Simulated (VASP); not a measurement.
# Au (Pmmn) in VASP: single point with PBEsol

Aim: the single point of Au with PBEsol.

Program: VASP 6.6.1. These are calculated values, not measurements. Logs are shortened: lines on timing, memory, paths and dates and some standing lists are left out, and cuts for length are marked.

### Step 1. The cell of the first run

Symmetry: Pmmn, No. 59, orthorhombic system. Conventional cell: a = 2.893 Å, b = 4.091 Å, c = 2.893 Å, α = 90.00°, β = 90.00°, γ = 90.00°. Au (site symmetry mm2) has 12 Au at 2.84 to 2.94 Å within 3.7 Å.

### Step 2. Single point, PBEsol (atoms displaced along a vibrational mode)

INCAR reads:

```
SYSTEM = Au
ALGO = Fast
EDIFF = 1E-6
ENCUT = 520
GGA = PS
ISIF = 2
ISMEAR = 0
LASPH = .TRUE.
LCHARG = .FALSE.
LREAL = .FALSE.
LWAVE = .FALSE.
NBANDS = 18
NELM = 100
PREC = Accurate
SIGMA = 0.15
```

KPOINTS reads:

```
k-points
0
G
  16 16 12
  0 0 0
```

POSCAR reads:

```
Au
1.0
    0.0000000000     -2.0455000000     -2.0455000000
    0.0000000000      2.0455000000     -2.0455000000
    4.0910000000      0.0000000000      0.0000000000
Au
2
Direct
    0.4827155517      0.5000000000      0.5000000000
    0.0172844483      0.0000000000      0.0000000000
```

Potentials or basis: VASP PAW PBE potentials, release 64 (Au).

Launch:

```console
$ cat potpaw_PBE.64/Au/POTCAR > POTCAR
$ mpirun -np 1 vasp_std > vasp.out
```

OUTCAR:

```text
SYSTEM = Au
   EDIFF = 1E-6
   ENCUT = 520
   GGA = PS
   ISIF = 2
   ISMEAR = 0
   LASPH = .TRUE.
   LREAL = .FALSE.
   NELM = 100
   PREC = Accurate

 ion  position               nearest neighbor table
   1  0.483  0.500  0.500-   2 2.84   2 2.84   2 2.84   2 2.84   2 2.94   2 2.94   2 2.94   2 2.94

   2  0.017  0.000  0.000-   1 2.84   1 2.84   1 2.84   1 2.84   1 2.94   1 2.94   1 2.94   1 2.94

  LATTYP: Found a simple tetragonal cell.
 ALAT       =     2.8927738418
 C/A-ratio  =     1.4142135624

  Lattice vectors:

 A1 = (   0.0000000000,  -2.0455000000,  -2.0455000000)
 A2 = (   0.0000000000,   2.0455000000,  -2.0455000000)
 A3 = (   4.0910000000,   0.0000000000,   0.0000000000)

Analysis of symmetry for initial positions (statically):
=====================================================================
 Subroutine PRICEL returns:
 Original cell was already a primitive cell.

 Routine SETGRP: Setting up the symmetry group for a
 simple tetragonal supercell.

 Subroutine GETGRP returns: Found  8 space group operations
 (whereof  4 operations were pure point group operations)
 out of a pool of 16 trial point group operations.

The static configuration has the point symmetry C_2v.
 The point group associated with its full space group is D_2h.

Analysis of symmetry for dynamics (positions and initial velocities):
=====================================================================
 Subroutine PRICEL returns:
 Original cell was already a primitive cell.

 Routine SETGRP: Setting up the symmetry group for a
 simple tetragonal supercell.

 Subroutine GETGRP returns: Found  8 space group operations
 (whereof  4 operations were pure point group operations)
 out of a pool of 16 trial point group operations.

The dynamic configuration has the point symmetry C_2v.
 The point group associated with its full space group is D_2h.

 Subroutine INISYM returns: Found  8 space group operations
 (whereof  4 operations are pure point group operations),
 and found     1 'primitive' translations

----------------------------------------------------------------------------------------

                                     Primitive cell

  volume of cell :      34.2341

  direct lattice vectors                    reciprocal lattice vectors
     0.000000000 -2.045500000 -2.045500000     0.000000000 -0.244439012 -0.244439012
     0.000000000  2.045500000 -2.045500000     0.000000000  0.244439012 -0.244439012
     4.091000000  0.000000000  0.000000000     0.244439012  0.000000000  0.000000000
[... 84 lines left out ...]
   EDIFF  = 0.1E-05   stopping-criterion for ELM
   LREAL  =      F    real-space projection
   EDIFFG = 0.1E-04   stopping-criterion for IOM
   NSW    =      0    number of steps for IOM
   IBRION =     -1    ionic relax: 0-MD 1-quasi-New 2-CG
   NFREE  =      0    steps in history (QN), initial steepest desc. (CG)
   ISIF   =      2    stress and relaxation
   ISYM   =      2    0-nonsym 1-usesym 2-fastsym
   POTIM  = 0.5000    time-step for ionic-motion
   TEBEG  =    0.0;   TEEND  =   0.0 temperature during run
   PSTRESS=    0.0 pullay stress
   NELECT =      22.0000    total number of electrons
   NUPDOWN=      -1.0000    fix difference up-down
   EMIN   =  10.00;   EMAX   =-10.00  energy-range for DOS
   EFERMI =   0.00;   METHOD = LEGACY
   ISMEAR =     0;   SIGMA  =   0.15  broadening in eV -4-tet -1-fermi 0-gaus
   EFERMI_NEDOS =   21; number of points for ismear=-14 and -15
   IALGO  =     68    algorithm
   IMIX   =      4    mixing-type and parameters
     AMIX     =   0.40;   BMIX     =  1.00
     AMIX_MAG =   1.60;   BMIX_MAG =  1.00
  volume/ion in A,a.u.               =      17.12       115.51
  Fermi-wavevector in a.u.,A,eV,Ry     =   1.412742  2.669696 27.155058  1.995840
  Thomas-Fermi vector in A             =   2.534459
   LORBIT       =      0    0 simple, 1 ext, 2 COOP (PROOUT), +10 PAW based schemes
   GGA     = PS    functional components
   LHFCALC =     F    Hartree Fock is set to
   AEXX    =    0.0000 exact exchange contribution
   IVDW    =     0    specifies the selected vdW correction
   LEPSILON=     F    determine dielectric tensor
   LRPA    =     F    only Hartree local field effects (RPA)
 non-spin polarized calculation
 RMM-DIIS sequential band-by-band and
 Gauss-broadening in eV      SIGMA  =   0.15
  energy-cutoff  :      520.00
  volume of cell :       34.23
 maximum number of plane-waves:       937
 NGX is ok and might be reduce to    24

 number of electron      21.9999997 magnetization

 Free energy of the ion-electron system (eV)
  ---------------------------------------------------
  ext. energy  EPLUGINS =         0.00000000
  ---------------------------------------------------
  free energy    TOTEN  =        -7.83779937 eV

  energy without entropy =       -7.83219051  energy(sigma->0) =       -7.83499494

 E-fermi :   9.2138     XC(G=0): -12.8572

 val. band max:        9.2034030701   @ k =  -0.1875   0.5000   0.0833
 cond. band min:       9.2152813217   @ k =  -0.1250   0.5000   0.2500
 fundamental gap:      0.0118782516
 Fermi energy:         9.2138126260

 k-point     1 :       0.0000    0.0000    0.0000
  band No.  band energies     occupation
      1      -0.6699      2.00000
      2       2.1706      2.00000
      3       2.5004      2.00000
      4       4.5242      2.00000
      5       4.5331      2.00000
      6       4.5705      2.00000
[... 481 lines left out ...]
      5       4.8807      2.00000
      6       4.9577      2.00000
[... 10 lines left out ...]
     17      24.3602      0.00000
     18      27.0110      0.00000

 [... further k-points ...]

------------------------ aborting loop because EDIFF is reached ----------------------------------------

  FORCE on cell =-STRESS in cart. coord.  units (eV):
  Direction    XX          YY          ZZ          XY          YZ          ZX
  --------------------------------------------------------------------------------------
  -------------------------------------------------------------------------------------
  Total       -0.1763317     -0.2057404     -0.2057404      0.0000000     -0.0595657      0.0000000
  in kB       -8.2524435     -9.6287888     -9.6287888      0.0000000     -2.7877134      0.0000000
  external PRESSURE =      -9.1700071 kB  Pullay stress =       0.0000000 kB

 VOLUME and BASIS-vectors are now :
 -----------------------------------------------------------------------------
  energy-cutoff  :      520.00
  volume of cell :       34.23
      direct lattice vectors                 reciprocal lattice vectors
     0.000000000 -2.045500000 -2.045500000     0.000000000 -0.244439012 -0.244439012
     0.000000000  2.045500000 -2.045500000     0.000000000  0.244439012 -0.244439012
     4.091000000  0.000000000  0.000000000     0.244439012  0.000000000  0.000000000

 POSITION                                       TOTAL-FORCE (eV/Angst)
 -----------------------------------------------------------------------------------
      2.04550      0.03536     -2.01014         0.000000     -0.184235     -0.184235
      0.00000     -0.03536     -0.03536         0.000000      0.184235      0.184235
 -----------------------------------------------------------------------------------
    total drift:                                0.000000     -0.000000      0.000000

  FREE ENERGIE OF THE ION-ELECTRON SYSTEM (eV)
  ---------------------------------------------------
  free  energy   TOTEN  =        -7.8377993745 eV

  energy  without entropy=       -7.8321905092  energy(sigma->0) =       -7.83499494
```

OSZICAR:

```text
N       E                     dE             d eps       ncg     rms          rms(c)
DAV:   1     0.122836116707E+03    0.12284E+03   -0.11557E+04 21028   0.117E+03
DAV:   2    -0.637464232851E+01   -0.12921E+03   -0.12329E+03 21726   0.261E+02
DAV:   3    -0.850744873318E+01   -0.21328E+01   -0.21215E+01 23856   0.338E+01
DAV:   4    -0.851703463849E+01   -0.95859E-02   -0.95848E-02 22300   0.242E+00
DAV:   5    -0.851712013739E+01   -0.85499E-04   -0.85500E-04 22694   0.240E-01    0.134E+01
RMM:   6    -0.788716866803E+01    0.62995E+00   -0.10824E+00 20416   0.776E+00    0.829E+00
RMM:   7    -0.784361336230E+01    0.43555E-01   -0.14300E-01 21014   0.301E+00    0.364E+00
RMM:   8    -0.783790950617E+01    0.57039E-02   -0.16499E-02 21312   0.991E-01    0.584E-01
RMM:   9    -0.783780142460E+01    0.10808E-03   -0.12607E-03 22375   0.271E-01    0.180E-01
RMM:  10    -0.783780355010E+01   -0.21255E-05   -0.18294E-04 22420   0.930E-02    0.141E-01
RMM:  11    -0.783779955123E+01    0.39989E-05   -0.34283E-05 22312   0.386E-02    0.154E-02
RMM:  12    -0.783779937447E+01    0.17675E-06   -0.44476E-06 18489   0.137E-02
   1 F= -.78377994E+01 E0= -.78349949E+01  d E =-.560887E-02
```

It took 87 s on 1 thread of Intel Xeon 6975P-C (Granite Rapids), shared host; peak memory 0.37 GiB.

What came out:

* Free energy: -7.8378 eV
* Pressure: -0.9 GPa
* Largest force: 0.261 eV/Å
* Band gap on the k mesh: zero (bands 11 and 12 overlap by 7.24 eV)

Forces in eV/Å, atoms in the order of the input:
```
Au   0.000 -0.184 -0.184
Au   0.000  0.184  0.184
```

Caveat: the cell differs from its parent crystal (atoms displaced along a vibrational mode); the PAW data sets were made with another functional, which shifts forces and pressure a little; spin-orbit coupling is left out, which moves the levels of the heavy elements.
